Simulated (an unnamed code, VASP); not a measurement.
# GaP in VASP and in the unnamed code

The input INCAR:

```
  ALGO = Normal
  EDIFF = 1E-6
  ENCUT = 520
  GGA = PE
  ISIF = 2
  ISMEAR = 0
  LASPH = True
  LCHARG = False
  LREAL = False
  LWAVE = False
  NBANDS = 16
  NELM = 80
  PREC = Accurate
  SIGMA = 0.05
```

File KPOINTS:

```
k-points
0
Gamma
  8 8 8
```

Contents of POSCAR:

```
GaP
1.0
    0.0102196875      2.7252500000      2.7252500000
    2.7252500000      0.0102196875      2.7252500000
    2.7354696875      2.7354696875      0.0000000000
Ga P
1 1
Direct
    0.0000000000      0.0000000000      0.0000000000
    0.7500000000      0.7500000000      0.7500000000
```

Input for the unnamed code:

```yaml
crystal:
  lattice:
    - [0.0102196875, 2.72525, 2.72525]
    - [2.72525, 0.0102196875, 2.72525]
    - [2.7354696875, 2.7354696875, 0.0]
  atoms:
    - { symbol: Ga, position: [0.0, 0.0, 0.0] }
    - { symbol: P, position: [0.75, 0.75, 0.75] }
basis:
  ecutwfc: 420
kpoints:
  mp_grid: { grid: [8, 8, 8] }
hamiltonian:
  xc: pbe
scf:
  occupations: { method: gaussian, width: 0.05 }
output:
  forces: true
  stress: true
  eigenvalues: true
```

Change from the starting cell: strain +0.0075 x Voigt [0, 0, 0, 0, 0, 1], atoms carried along.

Alike in both runs: task single point; functional PBE; k mesh 8 × 8 × 8; occupations gaussian, width 0.05 eV; no spin polarisation.

|  | VASP | unnamed code |
| --- | --- | --- |
| version | VASP 6.6.1 | unnamed code |
| potentials or method | VASP PAW PBE potentials, release 64 (Ga_d, P), cutoff 520 eV | scalar-relativistic, plane waves, PAW |
| valence electrons in the cell | 18 | 18 |

|  | VASP | unnamed code | unnamed code less VASP |
| --- | --- | --- | --- |
| gap on the k mesh at the Fermi level (eV) | 1.63 | 1.63 | +0.001 |
| least direct gap on the mesh (eV) | 1.81 | 1.81 | +0.002 |
| pressure (GPa) | 2.4 | 2.5 | +0.08 |
| traceless stress, the component that is largest in VASP (GPa) | -0.68 | -0.69 | -0.006 |
| rms of the force components (eV/Å) | 0.034 | 0.034 | +0.0006 |

Atom by atom the forces differ by 0.001 eV/Å (rms over components).

How long it took:

- unnamed code: 10 s of wall time on 1 thread of an Intel Xeon at 2.5 GHz (Skylake/Cascade Lake), started by `dft run input.yaml --threads 1 --pin off --max-ram 2560MiB --backend cpu --events-out ev --progress --plain --runs-dir out`.

Each time is that of a single run on a host shared with other jobs, which can slow it. A time includes anything else that the run computed. The unnamed code was a development build.
